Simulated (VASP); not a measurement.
# CaTaO: single point with PBE

The system is CaTaO.

```
Ca Ta O
1.0
     4.06489    0.00000    0.00000
    -2.03245    3.52030    0.00000
     0.00000    0.00000    3.69851
Ca Ta O
1 1 1
Direct
  0.66667 0.33333 0.50000
  0.33333 0.66667 0.00000
  0.00000 0.00000 0.50000
```

The cell was generated, and may not be a known phase.

```json
{
 "Program": "VASP 6.6.1",
 "Task": "single point",
 "Functional": "PBE",
 "Potentials or basis": "VASP PAW PBE potentials, release 64 (Ca_sv, Ta_pv, O)",
 "Cutoff": "600 eV",
 "k mesh": "6 × 6 × 6",
 "Occupations": "gaussian, width 0.1 eV",
 "Spin": "collinear spin",
 "Starting moments": "[0.0, 1.0, 0.0] μB",
 "Dipole correction": "no",
 "Further INCAR settings": "ALGO = Normal; EDIFF = 1e-06; NBANDS = 24"
}
```

```yaml
Pressure: 2.7 GPa
Net_moment: 1.83 μB per cell
Site_moments: Ca +0.10; Ta +1.20; O -0.02 μB
Valence_electrons_inside_the_program's_atomic_spheres: Ca 8.38; Ta 8.61; O 4.85
```

Stress tensor (GPa, compression positive):
```
-1.24  0.00  0.00
 0.00 -1.24  0.00
 0.00  0.00 10.66
```

Levels at points of the mesh, in eV from the Fermi level:
Spin up:
```
           k point  band 12  band 13  band 14  band 15  band 16  band 17
(0.00, 0.00, 0.00)    -2.97    -2.40    -0.08    -0.08     0.03     0.03
(0.50, 0.00, 0.00)    -2.21    -0.97    -0.42     0.64     0.78     0.80
(0.00, 0.00, 0.50)    -1.28    -1.28    -0.27     0.22     0.22     1.06
(0.50, 0.00, 0.50)    -1.08    -0.53     0.07     0.39     0.46     1.67
```
Spin down:
| k point | band 11 | band 12 | band 13 | band 14 | band 15 | band 16 |
| --- | --- | --- | --- | --- | --- | --- |
| (0.00, 0.00, 0.00) | -3.59 | -3.01 | -1.81 | 0.85 | 0.85 | 1.25 |
| (0.50, 0.00, 0.00) | -3.41 | -1.57 | -0.54 | 0.72 | 1.25 | 1.81 |
| (0.00, 0.00, 0.50) | -4.11 | -0.39 | -0.39 | 0.09 | 1.20 | 1.20 |
| (0.50, 0.00, 0.50) | -3.56 | -0.44 | 0.55 | 1.07 | 1.32 | 1.42 |

Run time: 93 s on 1 thread of Intel(R) Xeon(R) Processor (Emerald Rapids), with other jobs on the host, peak memory 0.25 GiB.

Caveat: the stress differs along the axes, from -1 to 11 GPa; spin-orbit coupling is left out, which moves the levels of the heavy elements.
